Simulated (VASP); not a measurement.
# WSe2 (P6_3/mmc) in VASP: a series of runs, part 2 of 2

VASP 6.6.1. Earlier steps stand in the parts before.

## 5. Relaxation of cell and atoms, LDA

This run uses another cell than the first one, of 19.55 Å³/atom.

Input file INCAR:

```
PREC = Accurate
ENCUT = 600
EDIFF = 1E-6
ISMEAR = 0
SIGMA = 0.02
LREAL = F
LASPH = T
NELM = 60
ALGO = Normal
ISIF = 3
LWAVE = F
LCHARG = F
GGA = CA
IBRION = 2
NSW = 100
EDIFFG = -0.002
```

Input file KPOINTS:

```
Automatic mesh
0
Gamma
  9 9 2
```

Input file POSCAR:

```
WSe2
1.0
    3.2497752219      0.0000000000      0.0000000000
   -1.6248876110      2.8143878988      0.0000000000
    0.0000000000      0.0000000000     12.8226996398
W Se
2 4
Direct
    0.6666666667      0.3333333333      0.7500000000
    0.3333333333      0.6666666667      0.2500000000
    0.3333333333      0.6666666667      0.8799868477
    0.6666666667      0.3333333333      0.3799868477
    0.3333333333      0.6666666667      0.6200131523
    0.6666666667      0.3333333333      0.1200131523
```

Started as:

```
$ cat potpaw_LDA.64/W_sv/POTCAR potpaw_LDA.64/Se/POTCAR > POTCAR
$ mpirun -np 1 vasp_std > vasp.out
```

It took 12 min on 1 thread of Intel Xeon Platinum 8259CL at 2.50GHz (Skylake/Cascade Lake), shared host; peak memory 0.29 GiB.

It converged, with:

```
Free energy                           : -48.4930 eV
Relaxed volume                        : 19.63 Å³/atom
Relaxed cell                          : a = 3.255 Å, b = 3.255 Å, c = 12.835 Å, α = 90.00°, β = 90.00°, γ = 120.00°
Space group after relaxing (to 0.1 Å) : P6_3/mmc (No. 194)
Energy gained by relaxing             : 0.3 meV/atom
Ionic steps                           : 25
Pressure after relaxing               : 0.0 GPa
Band gap on the k mesh                : 0.98 eV (least direct gap 1.61 eV)
```

Step by step:
| step | energy change (eV) | largest force (eV/Å) | pressure (GPa) | volume (Å³) |
| --- | --- | --- | --- | --- |
| 1 | 0.0000 | 0.1029 | 0.80 | 117.28 |
| 2 | 0.0067 | 0.2377 | -1.79 | 118.93 |
| 3 | -0.0016 | 0.0038 | 0.02 | 117.78 |
| 4 | -0.0016 | 0.0055 | 0.01 | 117.79 |
| 5 | -0.0016 | 0.0003 | -0.03 | 117.82 |
| 6 | -0.0016 | 0.0000 | -0.02 | 117.82 |
| 7 | -0.0016 | 0.0005 | -0.02 | 117.83 |
| 8 | -0.0016 | 0.0013 | -0.03 | 117.83 |
| 9 | -0.0016 | 0.0006 | -0.04 | 117.83 |
| 10 | -0.0016 | 0.0003 | -0.04 | 117.83 |
| 11 | -0.0016 | 0.0098 | 0.05 | 117.75 |
| 12 | -0.0016 | 0.0034 | 0.00 | 117.81 |
| 13 | -0.0016 | 0.0032 | 0.00 | 117.81 |
| 14 | -0.0016 | 0.0030 | 0.00 | 117.81 |
| 15 | -0.0016 | 0.0031 | -0.01 | 117.81 |
| 16 | -0.0016 | 0.0019 | -0.02 | 117.80 |
| 17 | -0.0016 | 0.0006 | -0.03 | 117.78 |
| 18 | -0.0016 | 0.0060 | -0.03 | 117.74 |
| 19 | -0.0016 | 0.0034 | 0.00 | 117.76 |
| 20 | -0.0016 | 0.0017 | 0.01 | 117.77 |
| 21 | -0.0016 | 0.0009 | 0.00 | 117.77 |
| 22 | -0.0016 | 0.0011 | 0.00 | 117.78 |
| 23 | -0.0016 | 0.0008 | 0.00 | 117.78 |
| 24 | -0.0016 | 0.0004 | -0.02 | 117.77 |
| 25 | -0.0016 | 0.0016 | 0.00 | 117.75 |

Final structure:
```
W Se
1.0
     3.25479    0.00000    0.00000
    -1.62740    2.81873    0.00000
     0.00000    0.00000   12.83503
W Se
2 4
Direct
  0.66667 0.33333 0.75000
  0.33333 0.66667 0.25000
  0.33333 0.66667 0.88015
  0.66667 0.33333 0.38015
  0.33333 0.66667 0.61985
  0.66667 0.33333 0.11985
```

Levels at points of the mesh, in eV from the valence-band top:
```
           k point  band 22  band 23  band 24  band 25  band 26  band 27  band 28  band 29  band 30  band 31
(0.00, 0.00, 0.00)    -1.48    -1.48    -1.26    -1.00     0.00     2.71     2.71     2.77     2.77     2.81
(0.00, 0.00, 0.50)    -1.51    -1.51    -1.51    -0.22    -0.22     2.72     2.72     2.72     2.72     2.95
```

Caveat: spin-orbit coupling is left out, which moves the levels of the heavy elements. A k mesh can miss the band edges.

## 6. Relaxation of cell and atoms, LDA

Input file INCAR:

```
PREC = Accurate
ENCUT = 600
EDIFF = 1E-6
ISMEAR = 0
SIGMA = 0.02
LREAL = False
LASPH = True
NELM = 100
ALGO = Normal
ISIF = 3
LWAVE = False
LCHARG = False
IBRION = 2
NSW = 100
EDIFFG = -0.002
```

KPOINTS is that of step 5.

Input file POSCAR:

```
WSe2
1.0
    3.3199329200      0.0000000000      0.0000000000
   -1.6599664600      2.8751462500      0.0000000000
    0.0000000000      0.0000000000     13.7371873000
W Se
2 4
Direct
    0.6666666700      0.3333333300      0.7500000000
    0.3333333300      0.6666666700      0.2500000000
    0.3333333300      0.6666666700      0.8710007900
    0.6666666700      0.3333333300      0.3710007900
    0.3333333300      0.6666666700      0.6289992100
    0.6666666700      0.3333333300      0.1289992100
```

Potentials or basis: VASP PAW LDA potentials, release 64 (W_sv, Se).

Started as:

```
$ cat potpaw_LDA.64/W_sv/POTCAR potpaw_LDA.64/Se/POTCAR > POTCAR
$ mpirun -np 1 vasp_std > vasp.out
```

OUTCAR:

```text
PREC = Accurate
   ENCUT = 600
   EDIFF = 1E-6
   ISMEAR = 0
   LREAL = False
   LASPH = True
   NELM = 100
   ISIF = 3
   IBRION = 2
   NSW = 100
   EDIFFG = -0.002

 ion  position               nearest neighbor table
   1  0.667  0.333  0.750-   3 2.54   5 2.54   3 2.54   5 2.54   3 2.54   5 2.54
   2  0.333  0.667  0.250-   4 2.54   6 2.54   4 2.54   6 2.54   4 2.54   6 2.54
   3  0.333  0.667  0.871-   1 2.54   1 2.54   1 2.54
   4  0.667  0.333  0.371-   2 2.54   2 2.54   2 2.54
   5  0.333  0.667  0.629-   1 2.54   1 2.54   1 2.54
   6  0.667  0.333  0.129-   2 2.54   2 2.54   2 2.54

  LATTYP: Found a hexagonal cell.
 ALAT       =     3.3199329200
 C/A-ratio  =     4.1377906214

  Lattice vectors:

 A1 = (   3.3199329200,   0.0000000000,   0.0000000000)
 A2 = (  -1.6599664600,   2.8751462500,   0.0000000000)
 A3 = (   0.0000000000,   0.0000000000,  13.7371873000)

Analysis of symmetry for initial positions (statically):
=====================================================================
 Subroutine PRICEL returns:
 Original cell was already a primitive cell.

 Routine SETGRP: Setting up the symmetry group for a
 hexagonal supercell.

 Subroutine GETGRP returns: Found 24 space group operations
[... 179 lines left out ...]

  FORCE on cell =-STRESS in cart. coord.  units (eV):
  Direction    XX          YY          ZZ          XY          YZ          ZX
  --------------------------------------------------------------------------------------
  -------------------------------------------------------------------------------------
  Total       -4.3324152     -4.3324152     -2.8722382      0.0000000      0.0000000     -0.0000000
  in kB      -52.9362998    -52.9362999    -35.0948964      0.0000000      0.0000000     -0.0000000
  external PRESSURE =     -46.9891654 kB  Pullay stress =       0.0000000 kB
[... 101 lines left out ...]
  FREE ENERGIE OF THE ION-ELECTRON SYSTEM (eV)
  ---------------------------------------------------
  free  energy   TOTEN  =       -48.4214684362 eV

  energy  without entropy=      -48.4214684362  energy(sigma->0) =      -48.42146844

[... ionic steps 4 to 34 ...]

--------------------------------------- Ionic step       35  -------------------------------------------

 number of electron      52.0000000 magnetization

------------------------ aborting loop because EDIFF is reached ----------------------------------------
[... 75 lines left out ...]
--------------------------------------- Ionic step       37  -------------------------------------------

 number of electron      52.0000000 magnetization

 Free energy of the ion-electron system (eV)
  ---------------------------------------------------
  ext. energy  EPLUGINS =         0.00000000
  ---------------------------------------------------
  free energy    TOTEN  =       -48.49415636 eV

  energy without entropy =      -48.49415636  energy(sigma->0) =      -48.49415636

 E-fermi :   6.8898     XC(G=0): -11.1777

 val. band max:        6.6162771521   @ k =   0.0000   0.0000   0.0000
 cond. band min:       7.5959543899   @ k =   0.2222   0.1111   0.0000
 fundamental gap:      0.9796772378
 Fermi energy:         6.8897527162

 k-point     1 :       0.0000    0.0000    0.0000
  band No.  band energies     occupation
      1     -67.2236      2.00000
      2     -67.2236      2.00000
      3     -31.7653      2.00000
      4     -31.7653      2.00000
      5     -31.5948      2.00000
      6     -31.5948      2.00000
[... 838 lines left out ...]
  FREE ENERGIE OF THE ION-ELECTRON SYSTEM (eV)
  ---------------------------------------------------
  free  energy   TOTEN  =       -48.4941563631 eV

  energy  without entropy=      -48.4941563631  energy(sigma->0) =      -48.49415636

 reached required accuracy - stopping structural energy minimisation
```

CONTCAR:

```text
WSe2
   1.00000000000000
     3.2546674902040680    0.0000000000000001   -0.0000000000000000
    -1.6273337451020340    2.8186247296630742   -0.0000000000000000
     0.0000000000000000   -0.0000000000000000   12.8340259848509248
  W               Se
     2     4
Direct
     0.6666666699999979    0.3333333300000021    0.7500000000000000
     0.3333333300000021    0.6666666699999979    0.2500000000000000
     0.3333333300000021    0.6666666699999979    0.8801666998916456
     0.6666666699999979    0.3333333300000021    0.3801666998916453
     0.3333333300000021    0.6666666699999979    0.6198333001083544
     0.6666666699999979    0.3333333300000021    0.1198333001083548

  0.00000000E+00  0.00000000E+00  0.00000000E+00
  0.00000000E+00  0.00000000E+00  0.00000000E+00
  0.00000000E+00  0.00000000E+00  0.00000000E+00
  0.00000000E+00  0.00000000E+00  0.00000000E+00
  0.00000000E+00  0.00000000E+00  0.00000000E+00
  0.00000000E+00  0.00000000E+00  0.00000000E+00
```

Run time: 32 min. Hardware: 1 thread of Intel Xeon Platinum 8259CL at 2.50GHz (Skylake/Cascade Lake), shared host; peak memory 0.3 GiB.

Results:

- Free energy: -48.4942 eV
- Relaxed volume: 19.62 Å³/atom
- Relaxed cell: a = 3.255 Å, b = 3.255 Å, c = 12.834 Å, α = 90.00°, β = 90.00°, γ = 120.00°
- Space group after relaxing (to 0.1 Å): P6_3/mmc (No. 194)
- Energy gained by relaxing: 23.8 meV/atom
- Ionic steps: 37
- Pressure after relaxing: 0.0 GPa
- Band gap on the k mesh: 0.98 eV (least direct gap 1.61 eV)

Step by step:
```csv
step,energy change (eV),largest force (eV/Å),pressure (GPa),volume (Å³)
1,0.0000,0.2373,-4.70,131.13
2,0.1735,1.6218,10.36,119.33
3,-0.0701,0.3537,-0.12,126.84
4,-0.0896,0.0946,-0.23,125.62
5,-0.0896,0.0851,-0.23,125.58
6,-0.0936,0.1174,0.05,124.93
7,-0.1027,0.2182,0.95,123.01
8,-0.1040,0.4303,2.97,119.19
9,-0.1062,0.3459,2.09,120.77
10,-0.1068,0.3430,2.09,120.72
11,-0.1084,0.3359,2.07,120.57
12,-0.1116,0.3211,2.02,120.28
13,-0.1176,0.2922,1.93,119.69
14,-0.1272,0.2347,1.79,118.50
15,-0.1353,0.1199,1.67,116.14
16,-0.1393,0.0578,1.02,116.75
17,-0.1418,0.0309,0.12,117.63
18,-0.1418,0.0402,0.05,117.73
19,-0.1418,0.0444,0.01,117.76
20,-0.1421,0.0326,0.01,117.81
21,-0.1427,0.0023,0.02,117.94
22,-0.1427,0.0120,0.02,117.98
23,-0.1427,0.0106,0.02,117.97
24,-0.1427,0.0076,0.01,117.98
25,-0.1427,0.0016,-0.08,118.01
26,-0.1427,0.0003,-0.08,118.01
27,-0.1427,0.0038,-0.04,117.99
28,-0.1427,0.0019,-0.04,118.00
29,-0.1427,0.0009,-0.05,118.00
30,-0.1427,0.0013,-0.07,118.00
31,-0.1427,0.0027,-0.05,117.98
32,-0.1427,0.0052,-0.04,117.95
33,-0.1427,0.0105,-0.03,117.88
34,-0.1428,0.0083,-0.04,117.92
35,-0.1428,0.0090,-0.02,117.87
36,-0.1428,0.0112,0.04,117.75
37,-0.1428,0.0000,0.00,117.74
```

Final structure:
```xyz
6
Lattice="3.2547 0.0000 0.0000 -1.6273 2.8186 0.0000 0.0000 0.0000 12.8340" Properties=species:S:1:pos:R:3 pbc="T T T"
W     1.6273    0.9395    9.6255
W     0.0000    1.8791    3.2085
Se    0.0000    1.8791   11.2961
Se    1.6273    0.9395    4.8791
Se    0.0000    1.8791    7.9550
Se    1.6273    0.9395    1.5379
```

Caveat: spin-orbit coupling is left out, which moves the levels of the heavy elements.

## 7. The runs side by side

| task | cell | k mesh | cutoff (eV) | smearing | gap on the mesh (eV) | pressure (GPa) | relaxed volume (Å³/atom) | largest force (eV/Å) |
| --- | --- | --- | --- | --- | --- | --- | --- | --- |
| single point | a = 3.320, b = 3.320, c = 13.737 Å, angles 90.0, 90.0, 120.0°, 6 atoms, atomic positions A | 6 × 6 × 2 | 520 | gaussian 0.1 eV | 1.15 | -4.7 | - | 0.23 |
| single point | a = 3.250, b = 3.250, c = 12.823 Å, angles 90.0, 90.0, 120.0°, 6 atoms, atomic positions B | 9 × 9 × 2 | 520 | gaussian 0.02 eV | 0.98 | 0.8 | - | 0.10 |
| relaxation of cell and atoms | relaxed from a = 3.250, b = 3.250, c = 12.823 Å, angles 90.0, 90.0, 120.0°, 6 atoms, atomic positions B | 9 × 9 × 2 | 600 | gaussian 0.02 eV | 0.98 | 0.0 | 19.63 | - |
| relaxation of cell and atoms | relaxed from a = 3.320, b = 3.320, c = 13.737 Å, angles 90.0, 90.0, 120.0°, 6 atoms, atomic positions A | 9 × 9 × 2 | 600 | gaussian 0.02 eV | 0.98 | 0.0 | 19.62 | - |

Alike in all rows: level LDA; potentials or basis VASP PAW LDA potentials, release 64 (W_sv, Se); no spin polarisation.

Caveats: spin-orbit coupling is left out, which moves the levels of the heavy elements; the cell stands under tension (at least some runs).

Total energies depend on the potentials used, so only differences within one code and one set of settings carry meaning.
